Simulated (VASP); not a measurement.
# NaTeRh (P3m1) in VASP: single point with PBE

Aim: the single point of NaTeRh with PBE.

Everything below comes from runs of VASP 6.6.1. Logs are shortened: lines on timing, memory, paths and dates and some standing lists are left out, and cuts for length are marked.

**1. The cell of the first run**

The structure is trigonal, space group P3m1 (No. 156). Conventional cell: a = 3.645 Å, b = 3.645 Å, c = 5.054 Å, α = 90.00°, β = 90.00°, γ = 120.00°. Na (site symmetry 3m) has 3 Te at 2.39 Å and 6 Rh at 3.24 to 3.33 Å within 3.4 Å. Te (site symmetry 3m) has 3 Na at 2.39 Å and 3 Rh at 2.49 Å within 3.2 Å. Within 3.4 Å of Rh (site symmetry 3m) lie 3 Te at 2.49 Å and 6 Na at 3.24 to 3.33 Å.

The cell was generated, and may not be a known phase.

**2. Single point, PBE**

Input file INCAR:

```
PREC = Accurate
ENCUT = 520
EDIFF = 1E-7
ISMEAR = 0
SIGMA = 0.1
LREAL = F
LASPH = T
NELM = 100
ALGO = Fast
ISIF = 2
LWAVE = F
LCHARG = F
GGA = PE
NBANDS = 21
```

Input file KPOINTS:

```
regular mesh
0
Gamma
  6 6 4
```

Input file POSCAR:

```
NaTeRh
1.0
    3.6453723400      0.0000000000      0.0000000000
   -1.8226861700      3.1569850600      0.0000000000
    0.0000000000      0.0000000000      5.0541131300
Na Te Rh
1 1 1
Direct
    0.3333333300      0.6666666700      0.2378226800
    0.0000000000      0.0000000000      0.0128676500
    0.6666666700      0.3333333300      0.7493096600
```

Potentials or basis: VASP PAW PBE potentials, release 64 (Na_pv, Te, Rh_pv).

Launch:

```console
cat potpaw_PBE.64/Na_pv/POTCAR potpaw_PBE.64/Te/POTCAR potpaw_PBE.64/Rh_pv/POTCAR > POTCAR
mpirun -np 1 vasp_std > vasp.out
```

OUTCAR:

```text
PREC = Accurate
   ENCUT = 520
   EDIFF = 1E-7
   ISMEAR = 0
   LREAL = F
   LASPH = T
   NELM = 100
   ISIF = 2
   GGA = PE

 ion  position               nearest neighbor table
   1  0.333  0.667  0.238-   2 2.39   2 2.39   2 2.39
   2  0.000  0.000  0.013-   1 2.39   1 2.39   1 2.39   3 2.49   3 2.49   3 2.49
   3  0.667  0.333  0.749-   2 2.49   2 2.49   2 2.49

  LATTYP: Found a hexagonal cell.
 ALAT       =     3.6453723400
 C/A-ratio  =     1.3864463376

  Lattice vectors:

 A1 = (   3.6453723400,   0.0000000000,   0.0000000000)
 A2 = (  -1.8226861700,   3.1569850600,   0.0000000000)
 A3 = (   0.0000000000,   0.0000000000,   5.0541131300)

Analysis of symmetry for initial positions (statically):
=====================================================================
 Subroutine PRICEL returns:
 Original cell was already a primitive cell.

 Routine SETGRP: Setting up the symmetry group for a
 hexagonal supercell.

 Subroutine GETGRP returns: Found  6 space group operations
 (whereof  6 operations were pure point group operations)
 out of a pool of 24 trial point group operations.

The static configuration has the point symmetry C_3v.

Analysis of symmetry for dynamics (positions and initial velocities):
=====================================================================
 Subroutine PRICEL returns:
 Original cell was already a primitive cell.

 Routine SETGRP: Setting up the symmetry group for a
 hexagonal supercell.

 Subroutine GETGRP returns: Found  6 space group operations
 (whereof  6 operations were pure point group operations)
 out of a pool of 24 trial point group operations.

The dynamic configuration has the point symmetry C_3v.

 Subroutine INISYM returns: Found  6 space group operations
 (whereof  6 operations are pure point group operations),
 and found     1 'primitive' translations

----------------------------------------------------------------------------------------

                                     Primitive cell

  volume of cell :      58.1647

  direct lattice vectors                    reciprocal lattice vectors
     3.645372340  0.000000000  0.000000000     0.274320400  0.158378957  0.000000000
    -1.822686170  3.156985060  0.000000000     0.000000000  0.316757913  0.000000000
     0.000000000  0.000000000  5.054113130     0.000000000  0.000000000  0.197858650

  length of vectors
     3.645372340  3.645372346  5.054113130     0.316757914  0.316757913  0.197858650

  position of ions in fractional coordinates (direct lattice)
     0.333333330  0.666666670  0.237822680
     0.000000000  0.000000000  0.012867650
     0.666666670  0.333333330  0.749309660

  ion indices of the primitive-cell ions
   primitive index   ion index
                 1           1
                 2           2
                 3           3

----------------------------------------------------------------------------------------

 KPOINTS: regular mesh

Automatic generation of k-mesh.
 Grid dimensions read from file:
 generate k-points for:    6    6    4

 Generating k-lattice:

  Cartesian coordinates                     Fractional coordinates (reciprocal lattice)
     0.045720067  0.026396493  0.000000000     0.166666667 -0.000000000  0.000000000
     0.000000000  0.052792986  0.000000000     0.000000000  0.166666667  0.000000000
     0.000000000  0.000000000  0.049464662     0.000000000  0.000000000  0.250000000

  Length of vectors
     0.052792986  0.052792986  0.049464662

  Shift w.r.t. Gamma in fractional coordinates (k-lattice)
     0.000000000  0.000000000  0.000000000

 Subroutine IBZKPT returns following result:
 ===========================================

 Found     24 irreducible k-points:

 Following reciprocal coordinates:
            Coordinates               Weight
  0.000000  0.000000  0.000000      1.000000
  0.166667  0.000000  0.000000      6.000000
  0.333333  0.000000  0.000000      6.000000
  0.500000  0.000000  0.000000      3.000000
  0.166667  0.166667  0.000000      6.000000
  0.333333  0.166667  0.000000     12.000000
[... 16 lines left out ...]
  0.333333  0.166667  0.500000     12.000000
  0.333333  0.333333  0.500000      2.000000
   k-points           NKPTS =     24   k-points in BZ     NKDIM =     24   number of bands    NBANDS=     21
   number of dos      NEDOS =    301   number of ions     NIONS =      3
   total plane-waves  NPLWV =  31360
   dimension x,y,z NGX =    28 NGY =   28 NGZ =   40
   dimension x,y,z NGXF=    56 NGYF=   56 NGZF=   80
   ions per type =               1   1   1
   NGX,Y,Z   is equivalent  to a cutoff of  12.77, 12.77, 13.16 a.u.
   NGXF,Y,Z  is equivalent  to a cutoff of  25.54, 25.54, 26.31 a.u.
 SYSTEM =  unknown system
   PREC   = accura    normal or accurate (medium, high low for compatibility)
   ISTART =      0    job   : 0-new  1-cont  2-samecut
   ICHARG =      2    charge: 1-file 2-atom 10-const
   ISPIN  =      1    spin polarized calculation?
   LNONCOLLINEAR =      F non collinear calculations
   LSORBIT =      F    spin-orbit coupling
   LASPH  =      T    aspherical Exc in radial PAW
   ENCUT  =  520.0 eV  38.22 Ry    6.18 a.u.   6.78  6.78  9.40*2*pi/ulx,y,z
   NELM   =    100;   NELMIN=  2; NELMDL= -5     # of ELM steps
   EDIFF  = 0.1E-06   stopping-criterion for ELM
   LREAL  =      F    real-space projection
   EDIFFG = 0.1E-05   stopping-criterion for IOM
   NSW    =      0    number of steps for IOM
   IBRION =     -1    ionic relax: 0-MD 1-quasi-New 2-CG
   NFREE  =      0    steps in history (QN), initial steepest desc. (CG)
   ISIF   =      2    stress and relaxation
   ISYM   =      2    0-nonsym 1-usesym 2-fastsym
   POTIM  = 0.5000    time-step for ionic-motion
   TEBEG  =    0.0;   TEEND  =   0.0 temperature during run
   PSTRESS=    0.0 pullay stress
   NELECT =      28.0000    total number of electrons
   NUPDOWN=      -1.0000    fix difference up-down
   EMIN   =  10.00;   EMAX   =-10.00  energy-range for DOS
   EFERMI =   0.00;   METHOD = LEGACY
   ISMEAR =     0;   SIGMA  =   0.10  broadening in eV -4-tet -1-fermi 0-gaus
   EFERMI_NEDOS =   21; number of points for ismear=-14 and -15
   IALGO  =     68    algorithm
   IMIX   =      4    mixing-type and parameters
     AMIX     =   0.40;   BMIX     =  1.00
     AMIX_MAG =   1.60;   BMIX_MAG =  1.00
  volume/ion in A,a.u.               =      19.39       130.84
  Fermi-wavevector in a.u.,A,eV,Ry     =   1.283043  2.424599 22.397885  1.646198
  Thomas-Fermi vector in A             =   2.415319
   LORBIT       =      0    0 simple, 1 ext, 2 COOP (PROOUT), +10 PAW based schemes
   GGA     = PE    functional components
   LHFCALC =     F    Hartree Fock is set to
   AEXX    =    0.0000 exact exchange contribution
   IVDW    =     0    specifies the selected vdW correction
   LEPSILON=     F    determine dielectric tensor
   LRPA    =     F    only Hartree local field effects (RPA)
 non-spin polarized calculation
 RMM-DIIS sequential band-by-band and
 Gauss-broadening in eV      SIGMA  =   0.10
  energy-cutoff  :      520.00
  volume of cell :       58.16
 maximum number of plane-waves:      1585
 NGX is ok and might be reduce to    28
   NGX = 13   NGY = 13   NGZ = 19

 number of electron      27.9999995 magnetization

 Free energy of the ion-electron system (eV)
  ---------------------------------------------------
  ext. energy  EPLUGINS =         0.00000000
  ---------------------------------------------------
  free energy    TOTEN  =        -9.24275710 eV

  energy without entropy =       -9.23016593  energy(sigma->0) =       -9.23646152

 E-fermi :   7.9815     XC(G=0): -10.5390

 val. band max:        7.9646735923   @ k =   0.1667   0.0000   0.5000
 cond. band min:       8.0236578541   @ k =   0.3333   0.1667   0.2500
 fundamental gap:      0.0589842618
 Fermi energy:         7.9814694120

 k-point     1 :       0.0000    0.0000    0.0000
  band No.  band energies     occupation
      1     -38.4488      2.00000
      2     -38.4488      2.00000
      3     -38.3946      2.00000
      4     -17.2675      2.00000
      5     -17.2675      2.00000
      6     -17.2286      2.00000
[... 13 lines left out ...]
     20      16.6390      0.00000
     21      19.1699      0.00000

 k-point     2 :       0.1667    0.0000    0.0000
  band No.  band energies     occupation
      1     -38.4548      2.00000
      2     -38.4501      2.00000
      3     -38.3933      2.00000
      4     -17.2943      2.00000
      5     -17.2718      2.00000
      6     -17.2196      2.00000
[... 13 lines left out ...]
     20      16.4454      0.00000
     21      18.1148      0.00000

 k-point     3 :       0.3333    0.0000    0.0000
  band No.  band energies     occupation
      1     -38.4667      2.00000
      2     -38.4529      2.00000
      3     -38.3909      2.00000
      4     -17.3399      2.00000
      5     -17.2805      2.00000
      6     -17.2090      2.00000
[... 13 lines left out ...]
     20      17.0582      0.00000
     21      17.7938      0.00000

 k-point     4 :       0.5000    0.0000    0.0000
  band No.  band energies     occupation
      1     -38.4726      2.00000
      2     -38.4542      2.00000
      3     -38.3897      2.00000
      4     -17.3613      2.00000
      5     -17.2848      2.00000
      6     -17.2046      2.00000
[... 13 lines left out ...]
     20      16.6694      0.00000
     21      18.1760      0.00000

 k-point     5 :       0.1667    0.1667    0.0000
  band No.  band energies     occupation
      1     -38.4627      2.00000
      2     -38.4532      2.00000
      3     -38.3915      2.00000
      4     -17.3254      2.00000
      5     -17.2820      2.00000
      6     -17.2111      2.00000
[... 13 lines left out ...]
     20      15.6219      0.00000
     21      16.6692      0.00000

 k-point     6 :       0.3333    0.1667    0.0000
  band No.  band energies     occupation
      1     -38.4698      2.00000
      2     -38.4571      2.00000
      3     -38.3897      2.00000
      4     -17.3519      2.00000
      5     -17.2947      2.00000
      6     -17.2043      2.00000
[... 13 lines left out ...]
     20      14.9449      0.00000
     21      15.6606      0.00000

 k-point     7 :       0.3333    0.3333    0.0000
  band No.  band energies     occupation
      1     -38.4680      2.00000
      2     -38.4625      2.00000
      3     -38.3891      2.00000
      4     -17.3489      2.00000
      5     -17.3107      2.00000
      6     -17.2020      2.00000
[... 13 lines left out ...]
     20      14.4197      0.00000
     21      16.9433      0.00000
[... 291 lines left out ...]
      1     -38.4667      2.00000
      2     -38.4529      2.00000
      3     -38.3910      2.00000
      4     -17.3394      2.00000
      5     -17.2806      2.00000
      6     -17.2101      2.00000
[... 13 lines left out ...]
     20      15.8968      0.00000
     21      16.9796      0.00000

 k-point    21 :       0.5000    0.0000    0.5000
  band No.  band energies     occupation
      1     -38.4726      2.00000
      2     -38.4542      2.00000
      3     -38.3898      2.00000
      4     -17.3606      2.00000
      5     -17.2850      2.00000
      6     -17.2052      2.00000
[... 13 lines left out ...]
     20      16.2469      0.00000
     21      17.2939      0.00000

 k-point    22 :       0.1667    0.1667    0.5000
  band No.  band energies     occupation
      1     -38.4627      2.00000
      2     -38.4532      2.00000
      3     -38.3916      2.00000
      4     -17.3251      2.00000
      5     -17.2820      2.00000
      6     -17.2125      2.00000
[... 13 lines left out ...]
     20      15.7738      0.00000
     21      16.0272      0.00000

 k-point    23 :       0.3333    0.1667    0.5000
  band No.  band energies     occupation
      1     -38.4698      2.00000
      2     -38.4571      2.00000
      3     -38.3898      2.00000
      4     -17.3515      2.00000
      5     -17.2945      2.00000
      6     -17.2049      2.00000
[... 13 lines left out ...]
     20      16.5878      0.00000
     21      17.8575      0.00000

 k-point    24 :       0.3333    0.3333    0.5000
  band No.  band energies     occupation
      1     -38.4680      2.00000
      2     -38.4625      2.00000
      3     -38.3892      2.00000
      4     -17.3490      2.00000
      5     -17.3100      2.00000
      6     -17.2023      2.00000
[... 13 lines left out ...]
     20      17.2230      0.00000
     21      17.5937      0.00000

------------------------ aborting loop because EDIFF is reached ----------------------------------------

  FORCE on cell =-STRESS in cart. coord.  units (eV):
  Direction    XX          YY          ZZ          XY          YZ          ZX
  --------------------------------------------------------------------------------------
  -------------------------------------------------------------------------------------
  Total       12.2450115     12.2450116      6.2651400      0.0000000      0.0000000      0.0000000
  in kB      337.2953865    337.2953880    172.5766284      0.0000000      0.0000000      0.0000000
  external PRESSURE =     282.3891343 kB  Pullay stress =       0.0000000 kB

 VOLUME and BASIS-vectors are now :
 -----------------------------------------------------------------------------
  energy-cutoff  :      520.00
  volume of cell :       58.16
      direct lattice vectors                 reciprocal lattice vectors
     3.645372340  0.000000000  0.000000000     0.274320400  0.158378957  0.000000000
    -1.822686170  3.156985060  0.000000000     0.000000000  0.316757913  0.000000000
     0.000000000  0.000000000  5.054113130     0.000000000  0.000000000  0.197858650

 POSITION                                       TOTAL-FORCE (eV/Angst)
 -----------------------------------------------------------------------------------
     -0.00000      2.10466      1.20198         0.000000      0.000000      4.904995
      0.00000      0.00000      0.06503         0.000000      0.000000     -4.408301
      1.82269      1.05233      3.78710        -0.000000     -0.000000     -0.496694
 -----------------------------------------------------------------------------------
    total drift:                               -0.000019      0.000011      0.000180

  FREE ENERGIE OF THE ION-ELECTRON SYSTEM (eV)
  ---------------------------------------------------
  free  energy   TOTEN  =        -9.2427571033 eV

  energy  without entropy=       -9.2301659307  energy(sigma->0) =       -9.23646152
```

It took 96 s on 1 thread of AMD EPYC 7R13, shared host; peak memory 0.16 GiB.

Results:

```yaml
Free_energy: -9.2428 eV
Pressure: 28.2 GPa
Largest_force: 4.905 eV/Å
Band_gap_on_the_k_mesh: zero (bands 14 and 15 overlap by 1.59 eV)
```

Forces in eV/Å, atoms in the order of the input:
```
Na   0.000  0.000  4.905
Te   0.000  0.000 -4.408
Rh   0.000  0.000 -0.497
```

Caveat: the stress differs along the axes, from 17 to 34 GPa; spin-orbit coupling is left out, which moves the levels of the heavy elements; forces of over 1 eV/Å act on the atoms, so gaps and moduli don't describe the material at rest.

The gap in the log of VASP goes by the Fermi energy; the results here count the filled bands.